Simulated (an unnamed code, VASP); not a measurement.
**Ga2SnTe2: VASP beside the unnamed code**

```
CELL_PARAMETERS angstrom
5.46633 0.00000 0.00000
0.00000 5.46633 0.00000
0.00000 0.00000 6.13717
ATOMIC_POSITIONS crystal
Ga 0.00000 0.50000 0.50000
Ga 0.50000 0.00000 0.50000
Sn 0.00000 0.00000 0.50000
Te 0.50000 0.50000 0.25166
Te 0.50000 0.50000 0.74834
```

Alike in both runs: task relaxation of cell and atoms; functional PBE; k mesh 8 × 8 × 6; occupations gaussian, width 0.1 eV; no spin polarisation.

|  | VASP | unnamed code |
| --- | --- | --- |
| version | VASP 6.6.1 | unnamed code |
| potentials or method | VASP PAW PBE potentials, release 64 (Ga_d, Sn_d, Te) | scalar-relativistic, plane waves, PAW |
| plane-wave cutoff (eV) | 600 | 420 |
| valence electrons in the cell | 52 | 72 |

```csv
,VASP,unnamed code,unnamed code less VASP
"gap on the k mesh at the Fermi level, each at its own relaxed structure (eV)",none,none,-
relaxed volume (Å³/atom),36.63,36.62,-0.008
relaxed length of the cell vector where the two differ most in proportion (Å),6.072,6.075,+0.0028
```

A gap of «none» marks a metal or a gap that the smearing closes. VASP's potentials hold 52 valence electrons a cell and the unnamed code's 72, so a difference there can come from the potentials and not from the codes.

Neither program's run includes spin-orbit coupling.

Cost of the runs:

|  | VASP | unnamed code |
| --- | --- | --- |
| wall time | not given | 64 s |
| run on | 1 core | 1 thread |
| processor | Intel Xeon Platinum 8375C (Ice Lake) | Intel Xeon 6975P-C (Granite Rapids) |
| launch command | `mpirun -np 1 vasp_std > vasp.out` | `dft run input.yaml --threads 1 --pin off --max-ram 2560MiB --backend cpu --events-out ev --progress --plain --runs-dir out` |

Each time is that of a single run on a shared host, so it is rough. The unnamed code's time covers its whole relaxation, of 4 steps. The unnamed code was a development build. These times show the scale of the cost.
